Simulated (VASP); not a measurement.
# AcSiPd (P-6m2) in VASP: further runs, part 2 of 2

VASP 6.6.1. Earlier steps stand in the parts before.

## (3) Single point, PBEsol

This run uses another cell than the first one, of 23.44 Å³/atom.

Contents of INCAR:

```
SYSTEM = AcSiPd
  PREC = Accurate
  ENCUT = 520
  EDIFF = 1E-6
  ISMEAR = 0
  SIGMA = 0.05
  LREAL = .False.
  LASPH = .True.
  NELM = 100
  ALGO = Normal
  ISIF = 2
  LWAVE = .False.
  LCHARG = .True.
  GGA = PS
  LELF = .True.
  LVHAR = .True.
  NBANDS = 20
```

Contents of KPOINTS:

```
regular mesh
0
Gamma
  8 8 8
  0 0 0
```

Contents of POSCAR:

```
AcSiPd
1.0
    4.2449545630      0.0000000000      0.0000000000
   -2.1224772815      3.6762384895      0.0000000000
    0.0000000000      0.0000000000      4.5061851681
Ac Pd Si
1 1 1
Direct
    0.0000000000      0.0000000000      0.0000000000
    0.6666666667      0.3333333333      0.5000000000
    0.3333333333      0.6666666667      0.5000000000
```

Potentials or basis: VASP PAW PBE potentials, release 64 (Ac, Pd, Si).

The run is started by

```
$ cat potpaw_PBE.64/Ac/POTCAR potpaw_PBE.64/Pd/POTCAR potpaw_PBE.64/Si/POTCAR > POTCAR
$ mpirun -np 1 vasp_std > vasp.out
```

OUTCAR:

```text
SYSTEM = AcSiPd
   PREC = Accurate
   ENCUT = 520
   EDIFF = 1E-6
   ISMEAR = 0
   LREAL = .False.
   LASPH = .True.
   NELM = 100
   ISIF = 2
   GGA = PS

 ion  position               nearest neighbor table
   1  0.000  0.000  0.000-   2 3.33   3 3.33   2 3.33   3 3.33   2 3.33   2 3.33   3 3.33   3 3.33
                             2 3.33   2 3.33   3 3.33   3 3.33
   2  0.667  0.333  0.500-   3 2.45   3 2.45   3 2.45   1 3.33   1 3.33   1 3.33   1 3.33   1 3.33
                             1 3.33
   3  0.333  0.667  0.500-   2 2.45   2 2.45   2 2.45   1 3.33   1 3.33   1 3.33   1 3.33   1 3.33
                             1 3.33

  LATTYP: Found a hexagonal cell.
 ALAT       =     4.2449545630
 C/A-ratio  =     1.0615390816

  Lattice vectors:

 A1 = (   4.2449545630,   0.0000000000,   0.0000000000)
 A2 = (  -2.1224772815,   3.6762384895,   0.0000000000)
 A3 = (   0.0000000000,   0.0000000000,   4.5061851681)

Analysis of symmetry for initial positions (statically):
=====================================================================
 Subroutine PRICEL returns:
 Original cell was already a primitive cell.

 Routine SETGRP: Setting up the symmetry group for a
 hexagonal supercell.
[... 169 lines left out ...]

 E-fermi :   7.6326     XC(G=0): -10.8676

 val. band max:        7.6232203769   @ k =   0.2500   0.1250   0.1250
 cond. band min:       7.6387880904   @ k =   0.0000   0.0000   0.0000
 fundamental gap:      0.0155677135
 Fermi energy:         7.6325864801

 k-point     1 :       0.0000    0.0000    0.0000
  band No.  band energies     occupation
      1     -27.0725      2.00000
      2      -6.8478      2.00000
      3      -6.6584      2.00000
      4      -6.6584      2.00000
      5      -1.1859      2.00000
      6       3.3607      2.00000
[... 541 lines left out ...]
     19      13.3961      0.00000
     20      13.4567      0.00000

 [... further k-points ...]

------------------------ aborting loop because EDIFF is reached ----------------------------------------

  FORCE on cell =-STRESS in cart. coord.  units (eV):
  Direction    XX          YY          ZZ          XY          YZ          ZX
  --------------------------------------------------------------------------------------
  -------------------------------------------------------------------------------------
  Total       -0.0105186     -0.0105186     -0.0403320      0.0000000      0.0000000      0.0000000
  in kB       -0.2396520     -0.2396520     -0.9189123      0.0000000      0.0000000      0.0000000
  external PRESSURE =      -0.4660721 kB  Pullay stress =       0.0000000 kB

 VOLUME and BASIS-vectors are now :
 -----------------------------------------------------------------------------
  energy-cutoff  :      520.00
  volume of cell :       70.32
      direct lattice vectors                 reciprocal lattice vectors
     4.244954563  0.000000000  0.000000000     0.235573782  0.136008586  0.000000000
    -2.122477282  3.676238490  0.000000000     0.000000000  0.272017173  0.000000000
     0.000000000  0.000000000  4.506185168     0.000000000  0.000000000  0.221917201

 POSITION                                       TOTAL-FORCE (eV/Angst)
 -----------------------------------------------------------------------------------
      0.00000      0.00000      0.00000        -0.000000     -0.000000      0.000000
      2.12248      1.22541      2.25309        -0.000000      0.000000      0.000000
     -0.00000      2.45083      2.25309         0.000000     -0.000000      0.000000
 -----------------------------------------------------------------------------------
    total drift:                                0.000000     -0.000000      0.000000

  FREE ENERGIE OF THE ION-ELECTRON SYSTEM (eV)
  ---------------------------------------------------
  free  energy   TOTEN  =       -18.8417925470 eV

  energy  without entropy=      -18.8391692905  energy(sigma->0) =      -18.84048092
```

stdout:

```text
POSCAR found type information on POSCAR AcPdSi
 POSCAR found :  3 types and       3 ions
 scaLAPACK will be used
 -----------------------------------------------------------------------------
|                                                                             |
|                                                                             |
|     You enforced a specific xc type in the INCAR file but a different       |
|     I HOPE YOU KNOW WHAT YOU ARE DOING!                                     |
|                                                                             |
 -----------------------------------------------------------------------------

 LDA part: xc-table for (Slater+PW92), standard interpolation
 POSCAR, INCAR and KPOINTS ok, starting setup
 FFT: planning ... GRIDC
 FFT: planning ... GRID_SOFT
 FFT: planning ... GRID
 WAVECAR not read
 entering main loop
```

It took 27 s on 1 thread of Intel Xeon 6975P-C (Granite Rapids), shared host; peak memory 0.25 GiB.

Results:

* Free energy: -18.8418 eV
* Pressure: 0.0 GPa
* Band gap on the k mesh: zero (an odd number of electrons rules out a gap without spin polarisation)

Caveat: the PAW data sets were made with another functional, which shifts forces and pressure a little; spin-orbit coupling is left out, which moves the levels of the heavy elements.

## (4) Single point, PBEsol

This run uses another cell than the first one, of 23.35 Å³/atom.

Contents of INCAR:

```
PREC = Accurate
ENCUT = 520
EDIFF = 1E-7
ISMEAR = 0
SIGMA = 0.05
LREAL = False
LASPH = True
NELM = 100
ALGO = Normal
ISIF = 2
LWAVE = False
LCHARG = True
GGA = PS
LELF = True
LVHAR = True
NBANDS = 20
```

Contents of KPOINTS:

```
regular mesh
0
Gamma
  8 8 8
```

Contents of POSCAR:

```
AcSiPd
1.0
    4.2420651798      0.0000000000      0.0000000000
   -2.1210325899      3.6737362102      0.0000000000
    0.0000000000      0.0000000000      4.4943484296
Ac Pd Si
1 1 1
Direct
    0.0000000000      0.0000000000      0.0000000000
    0.6666666667      0.3333333333      0.5000000000
    0.3333333333      0.6666666667      0.5000000000
```

The run is started by

```
$ cat potpaw_PBE.64/Ac/POTCAR potpaw_PBE.64/Pd/POTCAR potpaw_PBE.64/Si/POTCAR > POTCAR
$ mpirun -np 1 vasp_std > vasp.out
```

Run time: 29 s. Hardware: 1 thread of Intel Xeon 6975P-C (Granite Rapids), shared host; peak memory 0.25 GiB.

Results (log left out):

```yaml
Free_energy: -18.8415 eV
Pressure: 0.3 GPa
Band_gap_on_the_k_mesh: zero (an odd number of electrons rules out a gap without spin polarisation)
```

Levels at points of the mesh, in eV from the Fermi level:
```tsv
k point	band 10	band 11	band 12	band 13	band 14	band 15
(0.00, 0.00, 0.00)	-3.12	0.02	0.49	0.71	0.71	2.49
(0.50, 0.00, 0.00)	-3.23	-2.73	-0.26	0.13	0.66	2.97
(0.00, 0.00, 0.50)	-3.22	-2.58	2.13	2.13	2.49	2.63
(0.50, 0.00, 0.50)	-2.80	-2.33	-1.25	-0.87	0.84	3.83
```

Caveat: the PAW data sets were made with another functional, which shifts forces and pressure a little; spin-orbit coupling is left out, which moves the levels of the heavy elements.

## (5) Relaxation of shape and atoms at fixed volume, PBEsol

This run uses another cell than the first one, of 23.35 Å³/atom.

Contents of INCAR:

```
PREC = Accurate
ENCUT = 600
EDIFF = 1E-7
ISMEAR = 0
SIGMA = 0.05
LREAL = False
LASPH = True
NELM = 100
ALGO = Normal
ISIF = 4
LWAVE = False
LCHARG = False
GGA = PS
IBRION = 2
NSW = 60
EDIFFG = -0.01
```

Contents of KPOINTS:

```
Automatic mesh
0
Gamma
  8 8 8
```

Contents of POSCAR:

```
AcSiPd
1.0
    4.2535433786      0.0000000000      0.0000000000
   -2.1267716893      3.6836766220      0.0000000000
    0.0000000000      0.0000000000      4.4701251333
Ac Pd Si
1 1 1
Direct
    0.0000000000      0.0000000000      0.0000000000
    0.6666666667      0.3333333333      0.5000000000
    0.3333333333      0.6666666667      0.5000000000
```

The run is started by

```
$ cat potpaw_PBE.64/Ac/POTCAR potpaw_PBE.64/Pd/POTCAR potpaw_PBE.64/Si/POTCAR > POTCAR
$ mpirun -np 1 vasp_std > vasp.out
```

Wall time 60 s (1 thread of Intel Xeon 6975P-C (Granite Rapids), shared host); peak memory 0.28 GiB.

It converged, with:

* Free energy: -18.8415 eV
* Energy gained by relaxing: 0.3 meV/atom
* Ionic steps: 3
* Pressure after relaxing: 0.3 GPa
* Band gap on the k mesh: zero (an odd number of electrons rules out a gap without spin polarisation)

Step by step:
| step | energy change (eV) | largest force (eV/Å) | pressure (GPa) | volume (Å³) |
| --- | --- | --- | --- | --- |
| 1 | 0.0000 | 0.0000 | 0.23 | 70.04 |
| 2 | -0.0008 | 0.0000 | 0.28 | 70.04 |
| 3 | -0.0010 | 0.0000 | 0.32 | 70.04 |

Final structure:
```cif
data_structure
_symmetry_space_group_name_H-M 'P 1'
_symmetry_Int_Tables_number 1
_cell_length_a 4.2415
_cell_length_b 4.2415
_cell_length_c 4.4955
_cell_angle_alpha 90.000
_cell_angle_beta 90.000
_cell_angle_gamma 120.000
_cell_volume 70.04
loop_
_atom_site_label
_atom_site_type_symbol
_atom_site_fract_x
_atom_site_fract_y
_atom_site_fract_z
_atom_site_occupancy
Ac1 Ac 0.00000 0.00000 0.00000 1
Pd1 Pd 0.66667 0.33333 0.50000 1
Si1 Si 0.33333 0.66667 0.50000 1
```

Levels at points of the mesh, in eV from the Fermi level:
| k point | band 10 | band 11 | band 12 | band 13 | band 14 | band 15 |
| --- | --- | --- | --- | --- | --- | --- |
| (0.00, 0.00, 0.00) | -3.12 | 0.02 | 0.49 | 0.71 | 0.71 | 2.50 |
| (0.50, 0.00, 0.00) | -3.23 | -2.73 | -0.26 | 0.13 | 0.66 | 2.97 |
| (0.00, 0.00, 0.50) | -3.22 | -2.58 | 2.13 | 2.13 | 2.49 | 2.63 |
| (0.50, 0.00, 0.50) | -2.80 | -2.33 | -1.24 | -0.87 | 0.84 | 3.83 |

Caveat: the PAW data sets were made with another functional, which shifts forces and pressure a little; spin-orbit coupling is left out, which moves the levels of the heavy elements.

## (6) Overview

```tsv
task	cell	k mesh	cutoff (eV)	gap on the mesh (eV)	pressure (GPa)
single point	a = 4.543, b = 4.543, c = 4.892 Å, angles 90.0, 90.0, 120.0°, 3 atoms	6 × 6 × 4	520	none	-12.7
single point	a = 4.245, b = 4.245, c = 4.506 Å, angles 90.0, 90.0, 120.0°, 3 atoms	8 × 8 × 8	520	none	0.0
single point	a = 4.242, b = 4.242, c = 4.494 Å, angles 90.0, 90.0, 120.0°, 3 atoms	8 × 8 × 8	520	none	0.3
relaxation of shape and atoms at fixed volume	relaxed from a = 4.254, b = 4.254, c = 4.470 Å, angles 90.0, 90.0, 120.0°, 3 atoms	8 × 8 × 8	600	none	0.3
```

Alike in all rows: level PBEsol; potentials or basis VASP PAW PBE potentials, release 64 (Ac, Pd, Si); no spin polarisation; smearing gaussian 0.05 eV.

Caveats: the PAW data sets were made with another functional, which shifts forces and pressure a little; spin-orbit coupling is left out, which moves the levels of the heavy elements; the cell stands under tension (at least some runs).

Total energies depend on the potentials used, so only differences within one code and one set of settings carry meaning.

The gap in the log of VASP goes by the Fermi energy; the results here count the filled bands.